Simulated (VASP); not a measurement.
ZrNbSe3: single point with PBE

Crystal: ZrNbSe3.

```
Zr Nb Se
1.0
     5.00084    0.00000    0.00000
     0.00000    5.00084    0.00000
     0.00000    0.00000    5.00084
Zr Nb Se
1 1 3
Direct
  0.50000 0.50000 0.50000
  0.00000 0.00000 0.00000
  0.50000 0.00000 0.00000
  0.00000 0.00000 0.50000
  0.00000 0.50000 0.00000
```

The cell was generated, and may not be a known phase.

```json
{"Program": "VASP 6.6.1", "Task": "single point", "Functional": "PBE", "Potentials or basis": "VASP PAW PBE potentials, release 64 (Zr_sv, Nb_sv, Se)", "Cutoff": "520 eV", "k mesh": "4 × 4 × 4", "Occupations": "gaussian, width 0.1 eV", "Spin": "collinear spin", "Starting moments": "[1.7, 0.6, -0.06, -0.06, -0.06] μB"}
```

The pressure is -0.1 GPa, the net moment is 2.62 μB per cell and the site moments are Zr +1.31; Nb +0.65; Se -0.06 μB. The valence electrons inside the program's atomic spheres are Zr 9.54; Nb 10.65; Se 3.89.

Levels at points of the mesh, in eV from the Fermi level:
Spin up:
| k point | band 21 | band 22 | band 23 | band 24 | band 25 | band 26 |
| --- | --- | --- | --- | --- | --- | --- |
| (0.00, 0.00, 0.00) | -1.19 | -1.19 | -1.19 | -0.89 | -0.89 | -0.61 |
| (0.50, 0.00, 0.00) | -1.49 | -0.27 | -0.16 | 0.77 | 0.85 | 1.01 |
| (0.50, 0.50, 0.00) | -0.40 | 0.04 | 0.17 | 0.17 | 0.53 | 0.82 |
| (0.50, 0.50, 0.50) | -0.52 | -0.12 | -0.12 | -0.12 | 0.01 | 0.01 |
Spin down:
```tsv
k point	band 17	band 18	band 19	band 20	band 21	band 22	band 23	band 24
(0.00, 0.00, 0.00)	-2.14	-1.19	-1.19	-1.19	-1.10	-1.10	-1.10	0.28
(0.50, 0.00, 0.00)	-3.85	-3.06	-1.62	-1.62	-0.89	0.82	1.05	1.27
(0.50, 0.50, 0.00)	-3.15	-3.15	-3.14	-0.86	0.85	1.08	1.08	1.11
(0.50, 0.50, 0.50)	-5.04	-0.61	-0.61	-0.61	0.38	0.95	0.95	0.95
```

Wall time 81 s on 1 thread of Intel(R) Xeon(R) 6975P-C (Granite Rapids), with other jobs on the host, peak memory 0.31 GiB.
